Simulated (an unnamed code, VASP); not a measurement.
TeAs2 in VASP and in the unnamed code

POSCAR

```
TeAs2
1.0
   -3.5564540000      3.5564540000      2.9405160000
    3.5564540000     -3.5564540000      2.9405160000
    3.5564540000      3.5564540000     -2.9405160000
Te As
2 4
Direct
    0.7500000000      0.2500000000      0.5000000000
    0.0000000000      0.0000000000      0.0000000000
    0.3750000000      0.6250000000      0.2500000000
    0.3750000000      0.1250000000      0.7500000000
    0.3750000000      0.6250000000      0.7500000000
    0.8750000000      0.6250000000      0.2500000000
```

File INCAR.step1:

```
PREC     = Accurate       # precision mode
ENCUT    = 600            # plane-wave cutoff, eV
ISMEAR   = 0              # smearing method
SIGMA    = 0.1            # smearing width, eV
LREAL    = F              # projectors in reciprocal space
LASPH    = T              # aspherical terms in the spheres
NELM     = 80             # most SCF steps
GGA      = PE             # functional
ALGO     = Normal         # electronic algorithm
EDIFF    = 1E-4           # SCF threshold, eV
LWAVE    = T              # write WAVECAR
LCHARG   = F              # write CHGCAR
KPAR     = 4
```

INCAR.step2

```
PREC     = Accurate       # precision mode
ENCUT    = 600            # plane-wave cutoff, eV
EDIFF    = 1E-6           # SCF threshold, eV
ISMEAR   = 0              # smearing method
SIGMA    = 0.1            # smearing width, eV
LREAL    = F              # projectors in reciprocal space
LASPH    = T              # aspherical terms in the spheres
NELM     = 80             # most SCF steps
ALGO     = Normal         # electronic algorithm
ISIF     = 3              # what is computed and relaxed
LWAVE    = F              # write WAVECAR
LCHARG   = F              # write CHGCAR
METAGGA  = R2SCAN         # meta-GGA
LMIXTAU  = T            
IBRION   = 2              # ionic algorithm
NSW      = 100            # ionic steps
EDIFFG   = -0.01          # ionic threshold
ISTART   = 1            
KPAR     = 4
```

File KPOINTS:

```
regular mesh
0
Gamma
  8 8 8
```

Input for the unnamed code:

```yaml
crystal:
  lattice:
    - [-3.556454, 3.556454, 2.940516]
    - [3.556454, -3.556454, 2.940516]
    - [3.556454, 3.556454, -2.940516]
  atoms:
    - { symbol: Te, position: [0.75, 0.25, 0.5] }
    - { symbol: Te, position: [0.0, 0.0, 0.0] }
    - { symbol: As, position: [0.375, 0.625, 0.25] }
    - { symbol: As, position: [0.375, 0.125, 0.75] }
    - { symbol: As, position: [0.375, 0.625, 0.75] }
    - { symbol: As, position: [0.875, 0.625, 0.25] }
basis:
  ecutwfc: 500
kpoints:
  mp_grid: { grid: [8, 8, 8] }
hamiltonian:
  xc: r2scan
scf:
  occupations: { method: gaussian, width: 0.1 }
output:
  forces: true
  stress: true
  eigenvalues: true
relax:
  adjacent_minimum: "off"
  f_tol: 0.01
  max_steps: 80
  cell: { stress_tol: 0.05 }
```

Alike in both runs: task relaxation of cell and atoms; functional r2SCAN; k mesh 8 × 8 × 8; occupations gaussian, width 0.1 eV; no spin polarisation.

|  | VASP | unnamed code |
| --- | --- | --- |
| version | VASP 6.6.1 | unnamed code |
| potentials or method | VASP PAW PBE potentials, release 64 (Te, As) | scalar-relativistic, plane waves, PAW |
| plane-wave cutoff (eV) | 600 | 500 |
| valence electrons in the cell | 32 | 92 |

The unnamed code gave:

* gap on the k mesh at the Fermi level, each at its own relaxed structure (eV): none
* relaxed volume (Å³/atom): 24.33
* relaxed length of the cell vector where the two differ most in proportion (Å): 5.802

Task: What did VASP give for the same quantities?

Result: gap on the k mesh at the Fermi level, each at its own relaxed structure (eV): none; relaxed volume (Å³/atom): 24.31; relaxed length of the cell vector where the two differ most in proportion (Å): 5.801.

VASP's potentials were made for PBE, not for r2SCAN. A gap of «none» marks a metal or a gap that the smearing closes. VASP's potentials hold 32 valence electrons a cell and the unnamed code's 92, so a difference there can come from the potentials and not from the codes.

Spin-orbit coupling is off throughout.

Time and hardware:

- unnamed code: 128 s of wall time on 1 thread of an Intel Xeon 6975P-C (Granite Rapids), started by `dft run input.yaml --threads 1 --pin off --max-ram 2560MiB --backend cpu --events-out ev --progress --plain --runs-dir out`.

Each time is that of a single run on a shared host, so it is rough. The unnamed code's time covers its whole relaxation, of 5 steps. The unnamed code was a development build.
